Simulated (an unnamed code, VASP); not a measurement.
Lu in VASP and in the unnamed code

```
Lu
1.0
    -1.95028    1.95028    1.95028
     1.95028   -1.95028    1.95028
     1.95028    1.95028   -1.95028
Lu
1
Cartesian
  0.0000 0.0000 0.0000
```

Alike in both runs: functional PBE; k mesh 14 × 14 × 14; occupations fermi-dirac, width 0.1 eV; no spin polarisation.

The unnamed code relaxed the structure, and its values are those at the end. VASP's run is a single point on that final structure, the one shown.

```csv
,VASP,unnamed code
version,VASP 6.6.1,unnamed code
potentials or method,"VASP PAW PBE potentials, release 64 (Lu)","PAW with the unnamed code's default frozen-core files, scalar-relativistic"
plane-wave cutoff (eV),520,420
valence electrons in the cell,25,25
```

```csv
,VASP,unnamed code,unnamed code less VASP
pressure (GPa),0.1,0.0,-0.13
```

Neither program's run includes spin-orbit coupling.

Run times:

- unnamed code: 6 s of wall time on 1 thread of an Intel Xeon Platinum 8488C (Sapphire Rapids), started by `dft run input.yaml --threads 1 --pin off --max-ram 2048MiB --backend cpu --events-out ev --progress --plain --runs-dir out`.

Each run was timed once on a host shared with other jobs, which can slow it. The unnamed code's time covers its whole relaxation, of 3 steps. The unnamed code was a development build. These times show the scale of the cost.
